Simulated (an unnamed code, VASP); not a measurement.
Two plane-wave programs on AgI

File INCAR:

```
PREC = Accurate
ENCUT = 500
EDIFF = 1E-6
ISMEAR = -1
SIGMA = 0.05
LREAL = False
LASPH = True
NELM = 120
ALGO = Normal
ISIF = 2
LWAVE = False
LCHARG = False
GGA = PE
NBANDS = 26
GGA_COMPAT = False
```

KPOINTS

```
Automatic mesh
0
Gamma
  7 7 4
```

The input POSCAR:

```
AgI
1.0
    4.6203982369      0.0000000000      0.0000000000
   -2.3101991184      4.0013822488      0.0000000000
    0.0000000000      0.0000000000      7.5698027759
I Ag
2 2
Direct
    0.3333333333      0.6666666667      0.5000000000
    0.6666666667      0.3333333333      0.0000000000
    0.3333333333      0.6666666667      0.1300000000
    0.6666666667      0.3333333333      0.6300000000
```

The input input.yaml:

```yaml
crystal:
  lattice:
    - [4.6203982369, 0.0, 0.0]
    - [-2.3101991184, 4.0013822488, 0.0]
    - [0.0, 0.0, 7.5698027759]
  atoms:
    - { symbol: I, position: [0.3333333333, 0.6666666667, 0.5] }
    - { symbol: I, position: [0.6666666667, 0.3333333333, 0.0] }
    - { symbol: Ag, position: [0.3333333333, 0.6666666667, 0.13] }
    - { symbol: Ag, position: [0.6666666667, 0.3333333333, 0.63] }
hamiltonian:
  xc: pbe
  pseudopotentials: { kind: paw }
kpoints:
  mp_grid: { grid: [7, 7, 4] }
scf:
  occupations: { method: fermi_dirac, width: 0.05 }
output:
  forces: true
  stress: true
  eigenvalues: true
```

Alike in both runs: task single point; functional PBE; k mesh 7 × 7 × 4; occupations fermi-dirac, width 0.05 eV; no spin polarisation.

|  | VASP | unnamed code |
| --- | --- | --- |
| version | VASP 6.6.1 | unnamed code |
| potentials or method | VASP PAW PBE potentials, release 64 (I, Ag) | unnamed-code PAW |
| plane-wave cutoff (eV) | 500 | 420 |
| valence electrons in the cell | 36 | 72 |

|  | VASP | unnamed code | unnamed code less VASP |
| --- | --- | --- | --- |
| gap on the k mesh at the Fermi level (eV) | 1.38 | 1.37 | -0.003 |
| least direct gap on the mesh (eV) | 1.38 | 1.37 | -0.003 |
| pressure (GPa) | 1.1 | 1.2 | +0.06 |
| traceless stress, the component that is largest in VASP (GPa) | 0.35 | 0.36 | +0.005 |
| rms of the force components (eV/Å) | 0.043 | 0.044 | +0.0005 |

Atom by atom the forces differ by 0.001 eV/Å (rms over components). VASP's potentials hold 36 valence electrons a cell and the unnamed code's 72, so a difference there can come from the potentials and not from the codes.

Spin-orbit coupling is off throughout. Noted on the unnamed code's run: odd divisions of the mesh miss points on the zone boundary, where band edges often lie, so the gap on the mesh can be too wide.

Cost of the runs:

- unnamed code: 8.5 s of wall time on 2 threads of an Intel Xeon at 2.7 GHz, started by `dft run input.yaml --threads 2 --pin off --max-ram 5632MiB --backend cpu --events-out ev --progress --plain --runs-dir out`.

Each run was timed once on a shared host, so it is rough. A run may also have computed things that aren't shown. The unnamed code was a development build. These times show the scale of the cost.
